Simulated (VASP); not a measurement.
# CmAs (P6_3/mmc) in VASP: single point with LDA

Aim: the single point of CmAs with LDA.

Everything below comes from runs of VASP 6.6.1. Logs are shortened: lines on timing, memory, paths and dates and some standing lists are left out, and cuts for length are marked.

**1. The cell of the first run**

Symmetry: P6_3/mmc, No. 194, hexagonal system. The conventional cell has a = 4.039 Å, b = 4.039 Å, c = 6.874 Å, α = 90.00°, β = 90.00°, γ = 120.00°. Cm (site symmetry -6m2) has 6 As at 2.90 Å within 3.8 Å. As (site symmetry -3m) has 6 Cm at 2.90 Å and 2 As at 3.44 Å within 3.8 Å.

**2. Single point, LDA, collinear spin**

Contents of INCAR:

```
SYSTEM = CmAs
PREC = Accurate
ENCUT = 500
EDIFF = 1E-6
ISMEAR = 0
SIGMA = 0.05
LREAL = .FALSE.
LASPH = .TRUE.
NELM = 200
ALGO = Normal
ISIF = 2
LWAVE = .FALSE.
LCHARG = .FALSE.
ISPIN = 2
MAGMOM = 7 7 0 0
LORBIT = 11
LMAXMIX = 6
NBANDS = 35
GGA_COMPAT = .FALSE.
```

Contents of KPOINTS:

```
Automatic mesh
0
G
  10 10 6
  0 0 0
```

Contents of POSCAR:

```
CmAs
1.0
    4.0389000515      0.0000000000      0.0000000000
   -2.0194500257      3.4977900479      0.0000000000
    0.0000000000      0.0000000000      6.8738343228
Cm As
2 2
Direct
    0.3333333333      0.6666666667      0.2500000000
    0.6666666667      0.3333333333      0.7500000000
    0.0000000000      0.0000000000      0.0000000000
    0.0000000000      0.0000000000      0.5000000000
```

Potentials or basis: VASP PAW LDA potentials, release 64 (Cm, As).

Run with:

```bash
> cat potpaw_LDA.64/Cm/POTCAR potpaw_LDA.64/As/POTCAR > POTCAR
> mpirun -np 1 vasp_std > vasp.out
```

OUTCAR:

```text
SYSTEM = CmAs
   PREC = Accurate
   ENCUT = 500
   EDIFF = 1E-6
   ISMEAR = 0
   LREAL = .FALSE.
   LASPH = .TRUE.
   NELM = 200
   ISIF = 2
   ISPIN = 2
   LORBIT = 11

 ion  position               nearest neighbor table
   1  0.333  0.667  0.250-   3 2.90   4 2.90   3 2.90   4 2.90   3 2.90   4 2.90
   2  0.667  0.333  0.750-   3 2.90   4 2.90   3 2.90   4 2.90   3 2.90   4 2.90
   3  0.000  0.000  0.000-   1 2.90   2 2.90   1 2.90   2 2.90   2 2.90   1 2.90
   4  0.000  0.000  0.500-   1 2.90   2 2.90   1 2.90   2 2.90   2 2.90   1 2.90

  LATTYP: Found a hexagonal cell.
 ALAT       =     4.0389000515
 C/A-ratio  =     1.7019075083

  Lattice vectors:

 A1 = (   4.0389000515,   0.0000000000,   0.0000000000)
 A2 = (  -2.0194500257,   3.4977900479,   0.0000000000)
 A3 = (   0.0000000000,   0.0000000000,   6.8738343228)

Analysis of symmetry for initial positions (statically):
=====================================================================
 Subroutine PRICEL returns:
 Original cell was already a primitive cell.

 Routine SETGRP: Setting up the symmetry group for a
 hexagonal supercell.

 Subroutine GETGRP returns: Found 24 space group operations
 (whereof 12 operations were pure point group operations)
 out of a pool of 24 trial point group operations.

The static configuration has the point symmetry D_3d.
 The point group associated with its full space group is D_6h.

Analysis of symmetry for dynamics (positions and initial velocities):
=====================================================================
 Subroutine PRICEL returns:
 Original cell was already a primitive cell.

 Routine SETGRP: Setting up the symmetry group for a
 hexagonal supercell.

 Subroutine GETGRP returns: Found 24 space group operations
 (whereof 12 operations were pure point group operations)
 out of a pool of 24 trial point group operations.

The dynamic configuration has the point symmetry D_3d.
 The point group associated with its full space group is D_6h.

Analysis of structural, dynamic, and magnetic symmetry:
=====================================================================
 Subroutine PRICEL returns:
 Original cell was already a primitive cell.

 Routine SETGRP: Setting up the symmetry group for a
 hexagonal supercell.

 Subroutine GETGRP returns: Found 24 space group operations
 (whereof 12 operations were pure point group operations)
 out of a pool of 24 trial point group operations.

The overall configuration has the point symmetry D_3d.
 The point group associated with its full space group is D_6h.

 Subroutine INISYM returns: Found 24 space group operations
 (whereof 12 operations are pure point group operations),
 and found     1 'primitive' translations

----------------------------------------------------------------------------------------

                                     Primitive cell

  volume of cell :      97.1082

  direct lattice vectors                    reciprocal lattice vectors
     4.038900051  0.000000000  0.000000000     0.247592163  0.142947402  0.000000000
    -2.019450026  3.497790048  0.000000000     0.000000000  0.285894804  0.000000000
     0.000000000  0.000000000  6.873834323     0.000000000  0.000000000  0.145479212

  length of vectors
     4.038900051  4.038900051  6.873834323     0.285894804  0.285894804  0.145479212

  position of ions in fractional coordinates (direct lattice)
     0.333333333  0.666666667  0.250000000
     0.666666667  0.333333333  0.750000000
     0.000000000  0.000000000  0.000000000
     0.000000000  0.000000000  0.500000000

  ion indices of the primitive-cell ions
   primitive index   ion index
                 1           1
                 2           2
                 3           3
                 4           4

----------------------------------------------------------------------------------------

 KPOINTS: Automatic mesh

Automatic generation of k-mesh.
 Grid dimensions read from file:
 generate k-points for:   10   10    6

 Generating k-lattice:

  Cartesian coordinates                     Fractional coordinates (reciprocal lattice)
     0.024759216  0.014294740  0.000000000     0.100000000  0.000000000  0.000000000
     0.000000000  0.028589480  0.000000000     0.000000000  0.100000000  0.000000000
     0.000000000  0.000000000  0.024246535     0.000000000  0.000000000  0.166666667

  Length of vectors
     0.028589480  0.028589480  0.024246535

  Shift w.r.t. Gamma in fractional coordinates (k-lattice)
     0.000000000  0.000000000  0.000000000

 Subroutine IBZKPT returns following result:
 ===========================================

 Found     56 irreducible k-points:

 Following reciprocal coordinates:
            Coordinates               Weight
  0.000000  0.000000  0.000000      1.000000
  0.100000 -0.000000  0.000000      6.000000
  0.200000 -0.000000  0.000000      6.000000
  0.300000  0.000000  0.000000      6.000000
  0.400000  0.000000  0.000000      6.000000
  0.500000 -0.000000  0.000000      3.000000
[... 16 lines left out ...]
  0.300000  0.100000  0.166667     24.000000
  0.400000  0.100000  0.166667     24.000000
 [... further k-points ...]
   k-points           NKPTS =     56   k-points in BZ     NKDIM =     56   number of bands    NBANDS=     35
   number of dos      NEDOS =    301   number of ions     NIONS =      4
   total plane-waves  NPLWV =  45000
   dimension x,y,z NGX =    30 NGY =   30 NGZ =   50
   dimension x,y,z NGXF=    60 NGYF=   60 NGZF=  100
   ions per type =               2   2
   NGX,Y,Z   is equivalent  to a cutoff of  12.35, 12.35, 12.09 a.u.
   NGXF,Y,Z  is equivalent  to a cutoff of  24.70, 24.70, 24.19 a.u.
 SYSTEM =  CmAs
   PREC   = accura    normal or accurate (medium, high low for compatibility)
   ISTART =      0    job   : 0-new  1-cont  2-samecut
   ICHARG =      2    charge: 1-file 2-atom 10-const
   ISPIN  =      2    spin polarized calculation?
   LNONCOLLINEAR =      F non collinear calculations
   LSORBIT =      F    spin-orbit coupling
   LASPH  =      T    aspherical Exc in radial PAW
   ENCUT  =  500.0 eV  36.75 Ry    6.06 a.u.   7.36  7.36 12.53*2*pi/ulx,y,z
   NELM   =    200;   NELMIN=  2; NELMDL= -5     # of ELM steps
   EDIFF  = 0.1E-05   stopping-criterion for ELM
   LREAL  =      F    real-space projection
   EDIFFG = 0.1E-04   stopping-criterion for IOM
   NSW    =      0    number of steps for IOM
   IBRION =     -1    ionic relax: 0-MD 1-quasi-New 2-CG
   NFREE  =      0    steps in history (QN), initial steepest desc. (CG)
   ISIF   =      2    stress and relaxation
   ISYM   =      2    0-nonsym 1-usesym 2-fastsym
   POTIM  = 0.5000    time-step for ionic-motion
   TEBEG  =    0.0;   TEEND  =   0.0 temperature during run
   PSTRESS=    0.0 pullay stress
   NELECT =      46.0000    total number of electrons
   NUPDOWN=      -1.0000    fix difference up-down
   EMIN   =  10.00;   EMAX   =-10.00  energy-range for DOS
   EFERMI =   0.00;   METHOD = LEGACY
   ISMEAR =     0;   SIGMA  =   0.05  broadening in eV -4-tet -1-fermi 0-gaus
   EFERMI_NEDOS =   21; number of points for ismear=-14 and -15
   IALGO  =     38    algorithm
   IMIX   =      4    mixing-type and parameters
     AMIX     =   0.40;   BMIX     =  1.00
     AMIX_MAG =   1.60;   BMIX_MAG =  1.00
  volume/ion in A,a.u.               =      24.28       163.83
  Fermi-wavevector in a.u.,A,eV,Ry     =   1.276171  2.411613 22.158611  1.628612
  Thomas-Fermi vector in A             =   2.408842
   LORBIT       =     11    0 simple, 1 ext, 2 COOP (PROOUT), +10 PAW based schemes
   GGA     = CA    functional components
   LHFCALC =     F    Hartree Fock is set to
   AEXX    =    0.0000 exact exchange contribution
   IVDW    =     0    specifies the selected vdW correction
   LEPSILON=     F    determine dielectric tensor
   LRPA    =     F    only Hartree local field effects (RPA)
 spin polarized calculation
 Gauss-broadening in eV      SIGMA  =   0.05
  energy-cutoff  :      500.00
  volume of cell :       97.11
 maximum number of plane-waves:      2497
 NGX is ok and might be reduce to    30
   NGX = 15   NGY = 15   NGZ = 25

 number of electron      46.0000000 magnetization       9.4530561

 number of electron      46.0000000 magnetization      13.8832136

 Free energy of the ion-electron system (eV)
  ---------------------------------------------------
  ext. energy  EPLUGINS =         0.00000000
  ---------------------------------------------------
  free energy    TOTEN  =       -51.59393864 eV

  energy without entropy =      -51.59293795  energy(sigma->0) =      -51.59343830

 E-fermi :   8.0576     XC(G=0): -11.0532

 val. band max:        8.0518318299   @ k =   0.3000   0.1000   0.0000
 cond. band min:       8.0629829496   @ k =   0.2000  -0.0000   0.0000
 fundamental gap:      0.0111511197
 Fermi energy:         8.0576024154

 spin component 1

 k-point     1 :       0.0000    0.0000    0.0000
  band No.  band energies     occupation
      1     -43.1984      1.00000
      2     -43.1916      1.00000
      3     -13.6046      1.00000
      4     -13.2447      1.00000
      5     -13.2447      1.00000
      6     -13.2215      1.00000
[... 27 lines left out ...]
     34       9.7757      0.00000
     35       9.7757      0.00000

 k-point     2 :       0.1000   -0.0000    0.0000
  band No.  band energies     occupation
      1     -43.1976      1.00000
      2     -43.1911      1.00000
      3     -13.5867      1.00000
      4     -13.2843      1.00000
      5     -13.2583      1.00000
      6     -13.2552      1.00000
[... 27 lines left out ...]
     34      10.1997      0.00000
     35      10.8472      0.00000
[... 796 lines left out ...]
     34      11.6981      0.00000
     35      12.0262      0.00000

 k-point    24 :       0.4000    0.1000    0.1667
  band No.  band energies     occupation
      1     -43.1891      1.00000
      2     -43.1871      1.00000
      3     -13.6331      1.00000
      4     -13.5391      1.00000
      5     -13.3764      1.00000
      6     -13.3425      1.00000
[... 27 lines left out ...]
     34      11.9062      0.00000
     35      12.1206      0.00000

 [... further k-points ...]

 spin component 2

 k-point     1 :       0.0000    0.0000    0.0000
  band No.  band energies     occupation
      1     -39.9597      1.00000
      2     -39.9506      1.00000
      3     -11.4259      1.00000
      4     -10.8740      1.00000
      5     -10.8740      1.00000
      6     -10.8474      1.00000
[... 27 lines left out ...]
     34      10.6476      0.00000
     35      10.7904      0.00000

 k-point     2 :       0.1000   -0.0000    0.0000
  band No.  band energies     occupation
      1     -39.9586      1.00000
      2     -39.9499      1.00000
      3     -11.3998      1.00000
      4     -10.9306      1.00000
      5     -10.8934      1.00000
      6     -10.8930      1.00000
[... 27 lines left out ...]
     34      11.1620      0.00000
     35      11.6564      0.00000
[... 796 lines left out ...]
     34      12.7715      0.00000
     35      13.0576      0.00000

 k-point    24 :       0.4000    0.1000    0.1667
  band No.  band energies     occupation
      1     -39.9475      1.00000
      2     -39.9447      1.00000
      3     -11.4177      1.00000
      4     -11.2661      1.00000
      5     -11.0695      1.00000
      6     -11.0209      1.00000
[... 27 lines left out ...]
     34      12.9049      0.00000
     35      13.1372      0.00000

 [... further k-points ...]

------------------------ aborting loop because EDIFF is reached ----------------------------------------

  FORCE on cell =-STRESS in cart. coord.  units (eV):
  Direction    XX          YY          ZZ          XY          YZ          ZX
  --------------------------------------------------------------------------------------
  -------------------------------------------------------------------------------------
  Total       -1.0992231     -1.0992231     -1.0498228     -0.0000000      0.0000000      0.0000000
  in kB      -18.1359591    -18.1359591    -17.3209084     -0.0000000      0.0000000      0.0000000
  external PRESSURE =     -17.8642755 kB  Pullay stress =       0.0000000 kB

 VOLUME and BASIS-vectors are now :
 -----------------------------------------------------------------------------
  energy-cutoff  :      500.00
  volume of cell :       97.11
      direct lattice vectors                 reciprocal lattice vectors
     4.038900051  0.000000000  0.000000000     0.247592163  0.142947402  0.000000000
    -2.019450026  3.497790048  0.000000000     0.000000000  0.285894804  0.000000000
     0.000000000  0.000000000  6.873834323     0.000000000  0.000000000  0.145479212

 POSITION                                       TOTAL-FORCE (eV/Angst)
 -----------------------------------------------------------------------------------
     -0.00000      2.33186      1.71846        -0.000000      0.000000      0.000000
      2.01945      1.16593      5.15538         0.000000     -0.000000      0.000000
      0.00000      0.00000      0.00000         0.000000      0.000000      0.000000
      0.00000      0.00000      3.43692         0.000000      0.000000      0.000000
 -----------------------------------------------------------------------------------
    total drift:                                0.000000     -0.000000      0.000000

  FREE ENERGIE OF THE ION-ELECTRON SYSTEM (eV)
  ---------------------------------------------------
  free  energy   TOTEN  =       -51.5939386449 eV

  energy  without entropy=      -51.5929379539  energy(sigma->0) =      -51.59343830

 total charge

# of ion       s       p       d       f       tot
--------------------------------------------------
    1        2.162   6.225   0.823   7.022  16.232
    2        2.162   6.225   0.823   7.022  16.232
    3        1.224   1.645   0.027   0.000   2.895
    4        1.224   1.645   0.027   0.000   2.895
--------------------------------------------------
tot          6.770  15.739   1.700  14.044  38.254

 magnetization (x)

# of ion       s       p       d       f       tot
--------------------------------------------------
    1        0.015  -0.143   0.164   6.571   6.607
    2        0.015  -0.143   0.164   6.571   6.607
    3       -0.009  -0.065   0.010   0.000  -0.064
    4       -0.009  -0.065   0.010   0.000  -0.064
--------------------------------------------------
tot          0.012  -0.417   0.347  13.142  13.085
```

It took 29 min on 1 thread of Intel Xeon 8259CL, shared host; peak memory 0.4 GiB.

What came out:

```yaml
Free_energy: -51.5939 eV
Pressure: -1.8 GPa
Net_moment: 13.88 μB per cell
Site_moments: Cm +6.61; As -0.06 μB
Valence_electrons_inside_the_program's_atomic_spheres: Cm 16.23; As 2.90
```

Stress tensor (GPa, compression positive):
```
-1.81  0.00  0.00
 0.00 -1.81  0.00
 0.00  0.00 -1.73
```

Caveat: the magnetic or orbital state may not be the lowest; spin-orbit coupling is left out, which moves the levels of the heavy elements.
